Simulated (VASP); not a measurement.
A run of VASP 6.6.1 is set up as follows.

File INCAR:

```
  ALGO = Normal
  EDIFF = 1E-7
  ENCUT = 520
  ISIF = 2
  ISMEAR = 0
  ISYM = 0
  LASPH = T
  LCHARG = F
  LREAL = F
  LWAVE = F
  NBANDS = 51
  NELM = 100
  PREC = Accurate
  SIGMA = 0.1
```

Contents of KPOINTS:

```
k-points
0
Gamma
  7 4 12
```

Contents of POSCAR:

```
Ge
1.0
    5.6214484582      0.0000000000      0.0000000000
   -2.8107242291      8.4321726873      0.0000000000
   -2.8107242291      0.0000000000      2.8107242291
Ge
6
Direct
    0.3333333333      0.6666666667      0.0000000000
    0.0000000000      0.0000000000      0.0000000000
    0.6666666667      0.3333333333      0.0000000000
    0.7500000000      0.5000000000      0.5000000000
    0.4166666667      0.8333333333      0.5000000000
    0.0833333333      0.1666666667      0.5000000000
```

Potentials or basis: VASP PAW LDA potentials, release 64 (Ge_d).

Command:

```sh
$ cat potpaw_LDA.64/Ge_d/POTCAR > POTCAR
$ mpirun -np 1 vasp_std > vasp.out
```

Q: Estimate the pressure.

A: 0.1 GPa.

Q: What does it give for the band gap on the k mesh?

A: 0.03 eV.

Caveat: the smearing spreads over this small gap. A k mesh can miss the band edges.

Timing: the LDA single point behind this (6 atoms in its input) took 27 min of wall time on one MPI rank of Intel Xeon Platinum 8259CL (Skylake/Cascade Lake). The host was shared, so the time is rough.
